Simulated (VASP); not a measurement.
# Si11N16 (a cell with a defect) in VASP: further runs

Aim: see how the results for Si11N16 (a cell with a defect) move with the level of theory and the settings. Levels: PBE, LDA, PBEsol. Tasks: single point.

Everything below comes from runs of VASP 6.6.1. Logs are shortened: lines on timing, memory, paths and dates and some standing lists are left out, and cuts for length are marked.

## 1. The cell of the first run

The cell holds a defect, 27 atoms: a = 7.663 Å, b = 7.663 Å, c = 5.852 Å, α = 90.00°, β = 90.00°, γ = 120.00°.

## 2. Single point, PBE, collinear spin

Input file INCAR:

```
ALGO = Normal ; EDIFF = 1E-6
ENCUT = 520 ; GGA = PE
GGA_COMPAT = False ; ISIF = 2
ISMEAR = -1 ; ISPIN = 2
LASPH = True ; LCHARG = False
LORBIT = 11 ; LREAL = False
LWAVE = False ; MAGMOM = 0 0 0 0 0 0 0 0 0 0 0 0.04 0 0 0 0.01 0.45 0 0 0.01 0.02 0 0.02 0.01 0.14 0.02 0
NBANDS = 85 ; NELECT = 127.0
NELM = 200 ; NUPDOWN = 1.0
PREC = Accurate ; SIGMA = 0.01
```

Input file KPOINTS:

```
Automatic mesh
0
Gamma
  1 1 1
  0.25 0.25 0.25
```

Input file POSCAR:

```
Si11N16
1.0
    7.6633883300      0.0000000000      0.0000000000
   -3.8316941700      6.6366889800      0.0000000000
    0.0000000000      0.0000000000      5.8522780000
Si N
11 16
Direct
    0.2283671141      0.8465698810      0.3698911774
    0.4304236975      0.2289052575     -0.2917581837
    0.8130015061      0.5745688869      0.1255687102
    0.1770078469      0.4126853026      0.3759110555
    0.5578876180      0.7081312706      0.3777795587
    0.7600920263      0.1647110484      0.1290899031
    0.2208931051      0.8247139525      0.8901270582
    0.8214668076      0.5859400692      0.6267414159
    0.1757938655      0.4037523844      0.8741765172
    0.5861328768      0.7580278382      0.8767849032
    0.7659325530      0.1573558748      0.6172721118
    0.3172335561      0.6758608115      0.3782595427
    0.6764138188      0.3263151259      0.1162243147
    0.9622812412      0.6674832907      0.3794508737
    0.2792071669      0.9663811306      0.1224420644
    0.6723642879      0.6992263784      0.1216363953
    0.3904618892      0.3927383079      0.4130924744
    0.0328336365      0.3167332395      0.1259548846
    0.6916629944      0.0099047884      0.3733746073
    0.3265300317      0.6675458219      0.8727837263
    0.6748079749      0.3245469249      0.6351468608
    0.9619004023      0.6608980793      0.8738323778
    0.2916780627      0.9752840640      0.6396676645
    0.6795492044      0.7055608624      0.6325682068
    0.3516309182      0.3409698732      0.8759911952
    0.0263120292      0.3196111806      0.6219653270
    0.6973711500      0.0203251954      0.8729482776
```

Potentials or basis: VASP PAW PBE potentials, release 64 (Si, N).

Command:

```bash
$ cat potpaw_PBE.64/Si/POTCAR potpaw_PBE.64/N/POTCAR > POTCAR
$ mpirun -np 1 vasp_std > vasp.out
```

OUTCAR:

```text
EDIFF = 1E-6
   ENCUT = 520
   GGA = PE
   ISIF = 2
   ISMEAR = -1
   ISPIN = 2
   LASPH = True
   LORBIT = 11
   LREAL = False
   NELECT = 127.0
   NELM = 200
   NUPDOWN = 1.0
   PREC = Accurate

 ion  position               nearest neighbor table
   1  0.228  0.847  0.370-  15 1.65  12 1.75  23 1.80  14 1.80   7 2.81   7 3.05   8 3.12   3 3.14
                             4 3.15
   2  0.430  0.229  0.708-  25 1.61  21 1.69  23 1.73  17 2.24   7 2.89   8 2.91  11 2.93   9 3.03

   3  0.813  0.575  0.126-  13 1.65  16 1.76  22 1.78  14 1.79   8 2.92   8 2.93   6 2.96   5 3.01
                             7 3.06  10 3.09   1 3.14
   4  0.177  0.413  0.376-  17 1.73  12 1.75  18 1.76  26 1.76   5 2.65   9 2.92   9 2.94  11 3.10
                             6 3.14   1 3.15
   5  0.558  0.708  0.378-  12 1.73  16 1.76  24 1.76  19 2.01  17 2.10   4 2.65  10 2.94  10 2.95
                             8 3.00   3 3.01
   6  0.760  0.165  0.129-  13 1.66  19 1.76  27 1.78  18 1.81  11 2.86   3 2.96  11 3.00  10 3.08
                             4 3.14   9 3.15
   7  0.221  0.825  0.890-  15 1.66  22 1.74  20 1.76  23 1.77   1 2.81   2 2.89   1 3.05   3 3.06
                             9 3.07   8 3.08  10 3.09
   8  0.821  0.586  0.627-  22 1.72  14 1.72  24 1.74  21 1.74   2 2.91   3 2.92   3 2.93   5 3.00
                             7 3.08  10 3.08  11 3.09   1 3.12
   9  0.176  0.404  0.874-  25 1.64  18 1.76  20 1.76  26 1.78   4 2.92   4 2.94  10 2.95   2 3.03
                             7 3.07  11 3.12   6 3.15
  10  0.586  0.758  0.877-  16 1.73  24 1.73  27 1.75  20 1.75   5 2.94   5 2.95   9 2.95  11 3.06
                             8 3.08   6 3.08   7 3.09   3 3.09
  11  0.766  0.157  0.617-  19 1.73  21 1.74  26 1.75  27 1.75   6 2.86   2 2.93   6 3.00  10 3.06
                             8 3.09   4 3.10   9 3.12
  12  0.317  0.676  0.378-   5 1.73   4 1.75   1 1.75
  13  0.676  0.326  0.116-   3 1.65   6 1.66
  14  0.962  0.667  0.379-   8 1.72   3 1.79   1 1.80
  15  0.279  0.966  0.122-   1 1.65   7 1.66
  16  0.672  0.699  0.122-  10 1.73   5 1.76   3 1.76
  17  0.390  0.393  0.413-   4 1.73   5 2.10   2 2.24
  18  0.033  0.317  0.126-   9 1.76   4 1.76   6 1.81
  19  0.692  0.010  0.373-  11 1.73   6 1.76   5 2.01
  20  0.327  0.668  0.873-  10 1.75   9 1.76   7 1.76
  21  0.675  0.325  0.635-   2 1.69   8 1.74  11 1.74
  22  0.962  0.661  0.874-   8 1.72   7 1.74   3 1.78
  23  0.292  0.975  0.640-   2 1.73   7 1.77   1 1.80
  24  0.680  0.706  0.633-  10 1.73   8 1.74   5 1.76
  25  0.352  0.341  0.876-   2 1.61   9 1.64
  26  0.026  0.320  0.622-  11 1.75   4 1.76   9 1.78
  27  0.697  0.020  0.873-  10 1.75  11 1.75   6 1.78

  LATTYP: Found a hexagonal cell.
 ALAT       =     7.6633883300
 C/A-ratio  =     0.7636671597

  Lattice vectors:

 A1 = (   7.6633883300,   0.0000000000,   0.0000000000)
 A2 = (  -3.8316941700,   6.6366889800,   0.0000000000)
 A3 = (   0.0000000000,   0.0000000000,   5.8522780000)

Analysis of symmetry for initial positions (statically):
=====================================================================
 Subroutine PRICEL returns:
 Original cell was already a primitive cell.

 Routine SETGRP: Setting up the symmetry group for a
 hexagonal supercell.

 Subroutine GETGRP returns: Found  1 space group operations
 (whereof  1 operations were pure point group operations)
 out of a pool of 24 trial point group operations.

The static configuration has the point symmetry C_1 .

Analysis of symmetry for dynamics (positions and initial velocities):
=====================================================================
 Subroutine PRICEL returns:
 Original cell was already a primitive cell.

 Routine SETGRP: Setting up the symmetry group for a
 hexagonal supercell.

 Subroutine GETGRP returns: Found  1 space group operations
 (whereof  1 operations were pure point group operations)
 out of a pool of 24 trial point group operations.

The dynamic configuration has the point symmetry C_1 .

Analysis of structural, dynamic, and magnetic symmetry:
=====================================================================
 Subroutine PRICEL returns:
 Original cell was already a primitive cell.

[... 122 lines left out ...]
   total plane-waves  NPLWV = 172800
   dimension x,y,z NGX =    60 NGY =   60 NGZ =   48
   dimension x,y,z NGXF=   120 NGYF=  120 NGZF=   96
   ions per type =              11  16
   NGX,Y,Z   is equivalent  to a cutoff of  13.02, 13.02, 13.64 a.u.
   NGXF,Y,Z  is equivalent  to a cutoff of  26.03, 26.03, 27.27 a.u.
 SYSTEM =  unknown system
   PREC   = accura    normal or accurate (medium, high low for compatibility)
   ISTART =      0    job   : 0-new  1-cont  2-samecut
   ICHARG =      2    charge: 1-file 2-atom 10-const
   ISPIN  =      2    spin polarized calculation?
   LNONCOLLINEAR =      F non collinear calculations
   LSORBIT =      F    spin-orbit coupling
   LASPH  =      T    aspherical Exc in radial PAW
   ENCUT  =  520.0 eV  38.22 Ry    6.18 a.u.  14.25 14.25 10.88*2*pi/ulx,y,z
   NELM   =    200;   NELMIN=  2; NELMDL= -5     # of ELM steps
   EDIFF  = 0.1E-05   stopping-criterion for ELM
   LREAL  =      F    real-space projection
   EDIFFG = 0.1E-04   stopping-criterion for IOM
   NSW    =      0    number of steps for IOM
   IBRION =     -1    ionic relax: 0-MD 1-quasi-New 2-CG
   NFREE  =      0    steps in history (QN), initial steepest desc. (CG)
   ISIF   =      2    stress and relaxation
   ISYM   =      2    0-nonsym 1-usesym 2-fastsym
   POTIM  = 0.5000    time-step for ionic-motion
   TEBEG  =    0.0;   TEEND  =   0.0 temperature during run
   PSTRESS=    0.0 pullay stress
   NELECT =     127.0000    total number of electrons
   NUPDOWN=       1.0000    fix difference up-down
   EMIN   =  10.00;   EMAX   =-10.00  energy-range for DOS
   EFERMI =   0.00;   METHOD = LEGACY
   ISMEAR =    -1;   SIGMA  =   0.01  broadening in eV -4-tet -1-fermi 0-gaus
   EFERMI_NEDOS =   21; number of points for ismear=-14 and -15
   IALGO  =     38    algorithm
   IMIX   =      4    mixing-type and parameters
     AMIX     =   0.40;   BMIX     =  1.00
     AMIX_MAG =   1.60;   BMIX_MAG =  1.00
  volume/ion in A,a.u.               =      11.02        74.39
  Fermi-wavevector in a.u.,A,eV,Ry     =   1.232472  2.329034 20.667069  1.518987
  Thomas-Fermi vector in A             =   2.367241
   LORBIT       =     11    0 simple, 1 ext, 2 COOP (PROOUT), +10 PAW based schemes
   GGA     = PE    functional components
   LHFCALC =     F    Hartree Fock is set to
   AEXX    =    0.0000 exact exchange contribution
   IVDW    =     0    specifies the selected vdW correction
   LEPSILON=     F    determine dielectric tensor
   LRPA    =     F    only Hartree local field effects (RPA)
 spin polarized calculation
  energy-cutoff  :      520.00
  volume of cell :      297.64
 maximum number of plane-waves:      8005
 NGX is ok and might be reduce to    60
   NGX = 29   NGY = 29   NGZ = 21

 number of electron     126.9999992 magnetization       1.0000001

 Free energy of the ion-electron system (eV)
  ---------------------------------------------------
  ext. energy  EPLUGINS =         0.00000000
  ---------------------------------------------------
  free energy    TOTEN  =      -193.00927473 eV

  energy without entropy =     -193.00927473  energy(sigma->0) =     -193.00927473

 E-fermi :   6.3098     XC(G=0): -10.6328

 val. band max:        6.1181610071   @ k =   0.5000  -0.2500   0.2500
 cond. band min:       6.7835881646   @ k =   0.2500   0.2500   0.2500
 fundamental gap:      0.6654271575
 Fermi energy:         6.3985234430

 spin component 1

 k-point     1 :       0.2500    0.2500    0.2500
  band No.  band energies     occupation
      1     -11.7960      1.00000
      2     -11.3212      1.00000
      3     -11.0095      1.00000
      4     -10.5580      1.00000
      5     -10.2590      1.00000
      6     -10.0354      1.00000
[... 457 lines left out ...]
     74      11.9219      0.00000
     75      12.2291      0.00000
 Fermi energy:         6.3098072742

 spin component 2

 k-point     1 :       0.2500    0.2500    0.2500
  band No.  band energies     occupation
      1     -11.7708      1.00000
      2     -11.3054      1.00000
      3     -10.9769      1.00000
      4     -10.5277      1.00000
      5     -10.2446      1.00000
      6     -10.0167      1.00000
[... 457 lines left out ...]
     74      11.9315      0.00000
     75      12.2520      0.00000
 [bands above 75 left out]

------------------------ aborting loop because EDIFF is reached ----------------------------------------

  FORCE on cell =-STRESS in cart. coord.  units (eV):
  Direction    XX          YY          ZZ          XY          YZ          ZX
  --------------------------------------------------------------------------------------
  -------------------------------------------------------------------------------------
  Total       41.5468894     31.0067233     26.6616206      0.0023178      0.9889641     -2.2509506
  in kB      223.6412181    166.9049471    143.5158541      0.0124764      5.3234583    -12.1165587
  external PRESSURE =     178.0206731 kB  Pullay stress =       0.0000000 kB

 VOLUME and BASIS-vectors are now :
 -----------------------------------------------------------------------------
  energy-cutoff  :      520.00
  volume of cell :      297.64
      direct lattice vectors                 reciprocal lattice vectors
     7.663388330  0.000000000  0.000000000     0.130490582  0.075338772  0.000000000
    -3.831694170  6.636688980  0.000000000     0.000000000  0.150677545  0.000000000
     0.000000000  0.000000000  5.852278000     0.000000000  0.000000000  0.170873632

 POSITION                                       TOTAL-FORCE (eV/Angst)
 -----------------------------------------------------------------------------------
     -1.49373      5.61842      2.16471        -0.094801     -0.467817     -0.003201
      2.42141      1.51917      4.14483        -1.233502      0.566508     -2.725904
      4.02877      3.81323      0.73486         0.097426     -0.003764      0.041736
     -0.22480      2.73886      2.19994         0.150208     -0.186980      0.121780
      1.56197      4.69965      2.21087         0.155849      0.209070      0.102942
      5.19376      1.09314      0.75547        -0.043224      0.111637      0.004575
[... 19 lines left out ...]
     -1.02301      2.12116      3.63991        -0.136307     -0.081874      0.141316
      5.26635      0.13489      5.10874         0.061107      0.099596      0.100132
 -----------------------------------------------------------------------------------
    total drift:                               -0.000102      0.000193     -0.000501

  FREE ENERGIE OF THE ION-ELECTRON SYSTEM (eV)
  ---------------------------------------------------
  free  energy   TOTEN  =      -193.0092747253 eV

  energy  without entropy=     -193.0092747252  energy(sigma->0) =     -193.00927473

 total charge

# of ion       s       p       d       tot
------------------------------------------
    1        0.684   0.980   0.000   1.664
    2        0.701   0.978   0.000   1.679
    3        0.688   0.993   0.000   1.681
    4        0.695   0.996   0.000   1.691
    5        0.660   0.923   0.000   1.583
    6        0.685   0.982   0.000   1.667
[... 19 lines left out ...]
   26        1.226   2.714   0.000   3.940
   27        1.225   2.722   0.000   3.947
--------------------------------------------------
tot         27.319  53.879   0.000  81.198

 magnetization (x)

# of ion       s       p       d       tot
------------------------------------------
    1       -0.000  -0.000   0.000  -0.000
    2       -0.002  -0.005   0.000  -0.007
    3       -0.000   0.001   0.000   0.000
    4       -0.002  -0.002   0.000  -0.005
    5       -0.001  -0.003   0.000  -0.004
    6       -0.000   0.000   0.000  -0.000
[... 19 lines left out ...]
   26       -0.000   0.002   0.000   0.001
   27       -0.000   0.001   0.000   0.001
--------------------------------------------------
tot          0.017   0.679   0.000   0.696
```

Wall time 16 min (1 thread of Intel Xeon 8259CL, shared host); peak memory 0.65 GiB.

Results:

| Item | Value |
| --- | --- |
| Free energy | -193.0093 eV |
| Largest force | 3.045 eV/Å |
| Net moment | 1.00 μB per cell |
| Site moments | Si -0.00, -0.01, +0.00 (each value once); N +0.03, +0.06, +0.00, +0.01, +0.41, +0.02, -0.00, +0.16 (each value once) μB |
| Valence electrons inside the program's atomic spheres | Si 1.66, 1.68, 1.69, 1.58, 1.67, 1.71, 1.70 (each value once); N 3.96, 3.91, 3.93, 3.90, 3.69, 3.92, 3.87, 3.95, 4.00, 3.97, 3.94 (each value once) |

Forces on the atoms (eV/Å):
```
Si  -0.095 -0.468 -0.003
Si  -1.234  0.567 -2.726
Si   0.097 -0.004  0.042
Si   0.150 -0.187  0.122
Si   0.156  0.209  0.103
Si  -0.043  0.112  0.005
Si  -0.014  0.065  0.107
Si   0.139  0.110  0.060
Si  -0.157  0.115 -0.022
Si   0.067 -0.039  0.114
Si   0.107  0.031  0.109
N    0.070 -0.170  0.091
N    0.230  0.236  0.417
N    0.090  0.168  0.017
N    0.011 -0.103  0.169
N   -0.044 -0.072  0.086
N    0.077 -0.457  0.790
N    0.062 -0.147  0.207
N    0.033 -0.027  0.099
N   -0.029  0.067  0.014
N    0.206  0.087 -0.100
N    0.186  0.223  0.080
N   -0.043 -0.138 -0.283
N   -0.006 -0.031  0.097
N    0.057 -0.164  0.164
N   -0.136 -0.082  0.141
N    0.061  0.100  0.100
```

Caveat: the k points lie up to 0.54 Å⁻¹ apart; the cell carries a net charge on a neutralising background, which shifts energy and pressure; the cell is charged against a uniform background, so pressure and absolute levels hang on convention; the total moment is fixed, so each spin has its own Fermi level and the state may be an excited one.

## 3. Single point, LDA, collinear spin

Input file INCAR:

```
PREC = Accurate
ENCUT = 520
EDIFF = 1E-6
ISMEAR = -1
SIGMA = 0.01
LREAL = False
LASPH = True
NELM = 200
ALGO = Normal
ISIF = 2
LWAVE = False
LCHARG = False
ISPIN = 2
MAGMOM = 0 0 0 0 0 0 0 0 0 0 0 0.04 0 0 0 0.01 0.43 0 0 0.01 0.02 0 0.02 0.01 0.15 0.02 0
LORBIT = 11
NUPDOWN = 1.0
NELECT = 127.0
NBANDS = 85
GGA_COMPAT = False
```

KPOINTS is that of step 2.

Input file POSCAR:

```
Si11N16
1.0
    7.6633883300      0.0000000000      0.0000000000
   -3.8316941700      6.6366889800      0.0000000000
    0.0000000000      0.0000000000      5.8522780000
Si N
11 16
Direct
    0.2286066300      0.8487899700      0.3748189700
    0.4500308700      0.2191392800     -0.0092766200
    0.8209598700      0.5848977800      0.1276507100
    0.1750038400      0.4164101700      0.3719294700
    0.5472063300      0.6894192000      0.3735528800
    0.7680870600      0.1573806800      0.1392095500
    0.2206381700      0.8234890100      0.8569205600
    0.8115900500      0.5734323800      0.6324561700
    0.1752477300      0.4057724400      0.8738137800
    0.5873121400      0.7579688500      0.8740197000
    0.7596065200      0.1641306700      0.6263122200
    0.3155409100      0.6801059600      0.3610505600
    0.6737072800      0.3237692700      0.1345356900
    0.9600698100      0.6636165100      0.3763769100
    0.2943693700      0.9769118700      0.1030416900
    0.6781131400      0.7032499500      0.1189654700
    0.3923991100      0.4057024100      0.3604481800
    0.0269596500      0.3223334300      0.1250278000
    0.6946767500      0.0139730100      0.3819500200
    0.3280571600      0.6688272700      0.8681868700
    0.6698732900      0.3222737100      0.6692541000
    0.9631342700      0.6618816600      0.8805460200
    0.2767151500      0.9668774600      0.6252150400
    0.6736849100      0.6994602700      0.6302566600
    0.3500886800      0.3433425300      0.8902637500
    0.0307094500      0.3198867000      0.6214382500
    0.6991117200      0.0204187100      0.8816917900
```

Potentials or basis: VASP PAW LDA potentials, release 64 (Si, N).

Command:

```bash
$ cat potpaw_LDA.64/Si/POTCAR potpaw_LDA.64/N/POTCAR > POTCAR
$ mpirun -np 1 vasp_std > vasp.out
```

It took 13 min on 1 thread of Intel Xeon 8259CL, shared host; peak memory 0.46 GiB.

The run converged. Its results:

```yaml
Free_energy: -215.0457 eV
Largest_force: 0.415 eV/Å
Net_moment: 1.00 μB per cell
Site_moments: Si -0.00, +0.00, -0.01 (each value once); N +0.04, +0.00, +0.01, +0.41, +0.03, +0.14, +0.02 (each value once) μB
Valence_electrons_inside_the_program's_atomic_spheres: Si 1.67, 1.66, 1.72, 1.61, 1.70, 1.74, 1.68, 1.71, 1.69 (each value once); N 3.93, 3.94, 3.87, 3.92, 3.69, 3.91, 3.82, 3.84, 3.85, 3.90 (each value once)
```

Forces in eV/Å, atoms in the order of the input:
```
Si  -0.023 -0.139  0.056
Si  -0.063  0.103  0.043
Si  -0.037 -0.008  0.043
Si   0.098  0.073 -0.013
Si   0.013 -0.146 -0.044
Si   0.069  0.108 -0.039
Si  -0.085 -0.058  0.016
Si  -0.038  0.037 -0.035
Si   0.067  0.082 -0.039
Si   0.047 -0.071  0.036
Si   0.109  0.018  0.006
N    0.025 -0.094  0.130
N    0.073  0.049 -0.256
N    0.073  0.066 -0.016
N    0.130 -0.117 -0.122
N   -0.059 -0.096 -0.012
N   -0.190  0.326 -0.116
N   -0.114 -0.061  0.085
N   -0.093  0.191  0.006
N   -0.029 -0.025  0.078
N    0.198  0.079 -0.078
N    0.041  0.000 -0.106
N    0.161 -0.369  0.099
N   -0.076 -0.125  0.055
N   -0.085  0.041  0.126
N   -0.119  0.006  0.104
N   -0.090  0.131 -0.009
```

Caveat: the k points lie up to 0.54 Å⁻¹ apart; the cell carries a net charge on a neutralising background, which shifts energy and pressure; the cell is charged against a uniform background, so pressure and absolute levels hang on convention; the total moment is fixed, so each spin has its own Fermi level and the state may be an excited one.

(Continued in part 2 of 2.)
